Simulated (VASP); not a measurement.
Runs of VASP 6.6.1 on Er5Br. The structure is that of space group P6/mmm (No. 191), or close to it. The cells are those of the table. The cell was generated, and may not be a known phase.

```csv
task,cell,k mesh,gap on the mesh (eV),pressure (GPa),relaxed volume (Å³/atom)
relaxation of cell and atoms,"relaxed from a = 4.324, b = 4.324, c = 9.737 Å, angles 90.0, 90.0, 120.0°, 6 atoms",6 × 6 × 2,none,-0.1,30.99
single point,"a = 4.324, b = 4.324, c = 9.737 Å, angles 90.0, 90.0, 120.0°, 6 atoms",6 × 6 × 2,none,(a),-
single point,"a = 5.858, b = 5.858, c = 6.196 Å, angles 90.0, 90.0, 120.0°, 6 atoms",6 × 6 × 2,none,0.2,-
single point,"a = 5.852, b = 5.852, c = 6.236 Å, angles 90.0, 90.0, 120.0°, 6 atoms",6 × 6 × 6,none,0.2,-
single point,"a = 5.852, b = 5.852, c = 6.236 Å, angles 90.0, 90.0, 120.0°, 6 atoms",3 × 3 × 4,none,0.2,-
relaxation of cell and atoms,"relaxed from a = 5.858, b = 5.858, c = 6.196 Å, angles 90.0, 90.0, 120.0°, 6 atoms",3 × 3 × 4,none,0.0,30.98
relaxation of cell and atoms,"relaxed from a = 5.852, b = 5.852, c = 6.236 Å, angles 90.0, 90.0, 120.0°, 6 atoms",6 × 6 × 6,none,0.0,31.04
```

Alike in all rows: level PBE; potentials or basis VASP PAW PBE potentials, release 64 (Er_3, Br), 4f in core; no spin polarisation; cutoff (eV) 500; smearing gaussian 0.1 eV.

Estimate the missing entries.

(a) 40.4.

Caveats: some runs use coarse meshes; spin-orbit coupling is left out, which moves the levels of the heavy elements; the 4f electrons are frozen in the core, so they carry no moment and show no levels; the run has no spin polarisation; the volume moved by over 15 % at a fixed basis, so the end points are rough (at least some runs); the stress differs along the axes, from -7 to 64 GPa (at least some runs).

A k mesh can miss the band edges, and the runs leave out spin-orbit coupling on Br, Er.

A gap of «none» marks levels without a gap at the run's occupations.

Wall-clock times with 6 atoms in the input: PBE single point (4 runs), 86 s to 4.9 min each; PBE cell relaxation (3 runs), 3 to 22 min each. They ran on one MPI rank of Intel Xeon Platinum 8375C (Ice Lake). Launch command: `mpirun -np 1 vasp_std > vasp.out`. This isn't a like-for-like benchmark. The hosts were shared, so the times are rough.
